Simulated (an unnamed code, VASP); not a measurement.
## SnO in VASP and in the unnamed code

The input INCAR:

```
PREC = Accurate
ENCUT = 520
EDIFF = 1E-6
ISMEAR = 0
SIGMA = 0.15
LREAL = False
LASPH = True
NELM = 100
ALGO = Normal
ISIF = 2
LWAVE = False
LCHARG = False
NBANDS = 28
```

The input KPOINTS:

```
Automatic mesh
0
Gamma
  10 10 8
```

File POSCAR:

```
SnO
1.0
    3.6528000000      0.0000000000      0.0000000000
    0.0000000000      3.6528000000      0.0000000000
    0.0000000000      0.0000000000      4.7726000000
Sn O
2 2
Direct
    0.0000000000      0.5000000000      0.2455950842
    0.5000000000      0.0000000000      0.7544049158
    0.0000000000      0.0000000000      0.0000000000
    0.5000000000      0.5000000000      0.0000000000
```

Input for the unnamed code:

```yaml
crystal:
  lattice:
    - [3.6528, 0.0, 0.0]
    - [0.0, 3.6528, 0.0]
    - [0.0, 0.0, 4.7726]
  atoms:
    - { symbol: Sn, position: [0.0, 0.5, 0.2455950842] }
    - { symbol: Sn, position: [0.5, 0.0, 0.7544049158] }
    - { symbol: O, position: [0.0, 0.0, 0.0] }
    - { symbol: O, position: [0.5, 0.5, 0.0] }
basis:
  ecutwfc: 520.0
kpoints:
  mp_grid: { grid: [10, 10, 8] }
hamiltonian:
  xc: lda
  pseudopotentials: { kind: paw, paw: { folder: soft_1 } }
scf:
  occupations: { method: gaussian, width: 0.15 }
output:
  forces: true
  stress: true
  eigenvalues: true
  write_density: true
  write_potential: true
  elf: true
  volumetric_format: npy
```

Alike in both runs: task single point; functional LDA; k mesh 10 × 10 × 8; occupations gaussian, width 0.15 eV; no spin polarisation.

|  | VASP | unnamed code |
| --- | --- | --- |
| version | VASP 6.6.1 | unnamed code |
| potentials or method | VASP PAW LDA potentials, release 64 (Sn_d, O), cutoff 520 eV | scalar-relativistic, plane waves, PAW |
| valence electrons in the cell | 40 | 40 |

|  | VASP | unnamed code | unnamed code less VASP |
| --- | --- | --- | --- |
| gap on the k mesh at the Fermi level (eV) | none | none | - |
| pressure (GPa) | 5.7 | 5.0 | -0.62 |
| traceless stress, the component that is largest in VASP (GPa) | -3.89 | -3.91 | -0.018 |
| rms of the force components (eV/Å) | 0.186 | 0.120 | -0.0667 |

LDA's correlation is that of Perdew and Zunger in VASP and of Perdew and Wang (1992) in the unnamed code. Atom by atom the forces differ by 0.067 eV/Å (rms over components). A gap of «none» marks a metal or a gap that the smearing closes.

Run times:

- unnamed code: 17 s of wall time on 1 thread of an AMD EPYC 7R43 (Zen 3), started by `dft run input.yaml --threads 1 --pin off --max-ram 2048MiB --backend cpu --events-out ev --progress --plain --runs-dir out`.

Each time is that of a single run on a host shared with other jobs, which can slow it. A run may also have computed things that aren't shown. The unnamed code was a development build. These times show the scale of the cost.
